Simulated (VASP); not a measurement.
## TiO2: relaxation of the atoms with PBE

Crystal: TiO2.

```
Ti O
1.0
     4.51500    0.00000    0.00000
     0.00000    5.49700    0.00000
     0.00000    0.00000    4.93900
Ti O
4 8
Direct
  0.00000 0.17100 0.25000
  0.50000 0.32900 0.75000
  0.00000 0.82900 0.75000
  0.50000 0.67100 0.25000
  0.28600 0.37600 0.41200
  0.21400 0.12400 0.91200
  0.78600 0.12400 0.58800
  0.71400 0.37600 0.08800
  0.71400 0.62400 0.58800
  0.78600 0.87600 0.08800
  0.21400 0.87600 0.41200
  0.28600 0.62400 0.91200
```

- Program: VASP 6.6.1
- Task: relaxation of the atoms
- Functional: PBE
- Potentials or basis: VASP PAW PBE potentials, release 64 (Ti_sv, O)
- Cutoff: 520 eV
- k mesh: 5 × 4 × 4
- Occupations: fermi-dirac, width 0.02 eV
- Spin: no spin polarisation
- Dipole correction: no
- Further INCAR settings: ALGO = Normal; EDIFF = 1e-06; IBRION = 2; EDIFFG = -0.02; NSW = 80

```yaml
Energy_gained_by_relaxing: 16.7 meV/atom
Ionic_steps: 10
Pressure_after_relaxing: 5.7 GPa
Largest_force_after_relaxing: 0.010 eV/Å
Band_gap_on_the_k_mesh: 2.60 eV (least direct gap 2.63 eV)
```

Forces on the atoms (eV/Å):
```
Ti   0.000  0.005  0.000
Ti   0.000 -0.005  0.000
Ti   0.000 -0.005  0.000
Ti   0.000  0.005  0.000
O   -0.007 -0.006 -0.005
O    0.007  0.006 -0.005
O   -0.007  0.006  0.005
O    0.007 -0.006  0.005
O    0.007  0.006  0.005
O   -0.007 -0.006  0.005
O    0.007 -0.006 -0.005
O   -0.007  0.006 -0.005
```

Stress tensor (GPa, compression positive):
```
6.81 0.00 0.00
0.00 6.48 0.00
0.00 0.00 3.93
```

The path:
```csv
step,energy change (eV),largest force (eV/Å),pressure (GPa)
1,0.0000,0.6950,7.51
2,-0.1258,0.3168,7.26
3,-0.1436,0.3124,7.33
4,-0.1790,0.1764,6.66
5,-0.1933,0.1091,5.98
6,-0.1933,0.1157,5.94
7,-0.1969,0.0860,5.87
8,-0.2005,0.0293,5.69
9,-0.2005,0.0273,5.70
10,-0.2008,0.0104,5.74
```

Final structure:
```xyz
12
Lattice="4.5150 0.0000 0.0000 0.0000 5.4970 0.0000 0.0000 0.0000 4.9390" Properties=species:S:1:pos:R:3 pbc="T T T"
Ti    0.0000    0.9558    1.2348
Ti    2.2575    1.7927    3.7043
Ti    0.0000    4.5412    3.7043
Ti    2.2575    3.7043    1.2348
O     1.2209    2.1019    2.0730
O     1.0366    0.6466    4.5425
O     3.4784    0.6466    2.8660
O     3.2941    2.1019    0.3965
O     3.2941    3.3951    2.8660
O     3.4784    4.8504    0.3965
O     1.0366    4.8504    2.0730
O     1.2209    3.3951    4.5425
```

Levels at points of the mesh, in eV from the valence-band top:
```
           k point  band 45  band 46  band 47  band 48  band 49  band 50  band 51  band 52
(0.00, 0.00, 0.00)    -0.54    -0.48    -0.08     0.00     2.63     2.67     2.80     2.80
(0.00, 0.50, 0.00)    -1.24    -1.24    -0.17    -0.17     2.74     2.74     3.18     3.18
(0.00, 0.00, 0.50)    -0.46    -0.46    -0.34    -0.34     2.60     2.60     3.01     3.01
(0.00, 0.50, 0.50)    -0.48    -0.48    -0.48    -0.48     2.89     2.89     2.89     2.89
```

Run time: 9.8 min on 2 MPI ranks on Intel(R) Xeon(R) Platinum 8259CL CPU @ 2.50GHz (Skylake/Cascade Lake) (shared host), peak memory 0.31 GiB a rank.

A k mesh can miss the band edges. As with any semilocal functional, this PBE gap is likely too small.
